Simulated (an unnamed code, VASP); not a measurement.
**One calculation of Cs3Cu, two programs**

INCAR

```
SYSTEM = Cs3Cu
PREC = Accurate ; ENCUT = 600
EDIFF = 1E-6 ; ISMEAR = 0
SIGMA = 0.1 ; LREAL = .FALSE.
LASPH = .TRUE. ; NELM = 80
ALGO = Fast ; ISIF = 3
LWAVE = .FALSE. ; LCHARG = .FALSE.
GGA = PE ; IBRION = 2
NSW = 100 ; EDIFFG = -0.01
```

File KPOINTS:

```
regular mesh
0
G
  8 8 8
  0 0 0
```

POSCAR

```
Cs3Cu
1.0
    6.4668734685      0.0000000000      0.0000000000
    0.0000000000      6.4668734685      0.0000000000
    0.0000000000      0.0000000000      6.4668734685
Cs Cu
3 1
Direct
    0.0000000000      0.5000000000      0.5000000000
    0.5000000000      0.0000000000      0.5000000000
    0.5000000000      0.5000000000      0.0000000000
    0.0000000000      0.0000000000      0.0000000000
```

Input for the unnamed code:

```yaml
crystal:
  lattice:
    - [6.4668734685, 0.0, 0.0]
    - [0.0, 6.4668734685, 0.0]
    - [0.0, 0.0, 6.4668734685]
  atoms:
    - { symbol: Cs, position: [0.0, 0.5, 0.5] }
    - { symbol: Cs, position: [0.5, 0.0, 0.5] }
    - { symbol: Cs, position: [0.5, 0.5, 0.0] }
    - { symbol: Cu, position: [0.0, 0.0, 0.0] }
basis:
  ecutwfc: 420
kpoints:
  mp_grid: { grid: [8, 8, 8] }
hamiltonian:
  xc: pbe
scf:
  occupations: { method: gaussian, width: 0.1 }
output:
  forces: true
  stress: true
  eigenvalues: true
  write_density: true
  write_potential: true
  elf: true
  volumetric_format: npy
relax:
  adjacent_minimum: "off"
  f_tol: 0.01
  max_steps: 80
  cell: { stress_tol: 0.05 }
```

Alike in both runs: task relaxation of cell and atoms; functional PBE; k mesh 8 × 8 × 8; occupations gaussian, width 0.1 eV; no spin polarisation.

|  | VASP | unnamed code |
| --- | --- | --- |
| version | VASP 6.6.1 | unnamed code |
| potentials or method | VASP PAW PBE potentials, release 64 (Cs_sv, Cu) | scalar-relativistic, plane waves, PAW |
| plane-wave cutoff (eV) | 600 | 420 |
| valence electrons in the cell | 38 | 46 |

```tsv
	VASP	unnamed code	unnamed code less VASP
gap on the k mesh at the Fermi level, each at its own relaxed structure (eV)	none	none	-
relaxed volume (Å³/atom)	67.77	67.61	-0.160
relaxed length of the cell vector where the two differ most in proportion (Å)	6.472	6.467	-0.0051
```

A gap of «none» marks a metal or a gap that the smearing closes. VASP's potentials hold 38 valence electrons a cell and the unnamed code's 46, so a difference there can come from the potentials and not from the codes.

Spin-orbit coupling is off throughout.

Cost of the runs:

- unnamed code: 45 s of wall time on 1 thread of an Arm Neoverse V1, started by `dft run input.yaml --threads 1 --pin off --max-ram 2560MiB --backend cpu --events-out ev --progress --plain --runs-dir out`.

Each time is that of a single run on a shared host, so it is rough. The unnamed code's time covers its whole relaxation, of 2 steps. The unnamed code was a development build. These times show the scale of the cost.
